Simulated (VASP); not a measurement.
Input of a VASP 6.6.1 run:

The input INCAR:

```
SYSTEM = Au
ALGO = Normal ; EDIFF = 1E-6
ENCUT = 500 ; GGA = PE
GGA_COMPAT = .FALSE. ; ISIF = 2
ISMEAR = 0 ; LASPH = .TRUE.
LCHARG = .FALSE. ; LREAL = .FALSE.
LWAVE = .FALSE. ; NBANDS = 12
NELM = 120 ; PREC = Accurate
SIGMA = 0.1
```

The input KPOINTS:

```
k-points
0
G
  18 18 18
  0 0 0
```

POSCAR

```
Au
1.0
    0.0000000000      2.0790675883      2.0790675883
    2.0790675883      0.0000000000      2.0790675883
    2.0790675883      2.0790675883      0.0000000000
Au
1
Direct
    0.0000000000      0.0000000000      0.0000000000
```

Potentials or basis: VASP PAW PBE potentials, release 64 (Au).

Run with:

```sh
$ cat potpaw_PBE.64/Au/POTCAR > POTCAR
$ mpirun -np 1 vasp_std > vasp.out
```

Task: Predict the pressure.

Result: -0.3 GPa.

Task: Predict the band gap on the k mesh.

Result: Zero (an odd number of electrons rules out a gap without spin polarisation).

Caveat: spin-orbit coupling is left out, which moves the levels of the heavy elements.

The PBE single point behind this needed 26 s of wall time on one MPI rank of Intel Xeon 8481C. The host was shared with other jobs, which can slow a run.
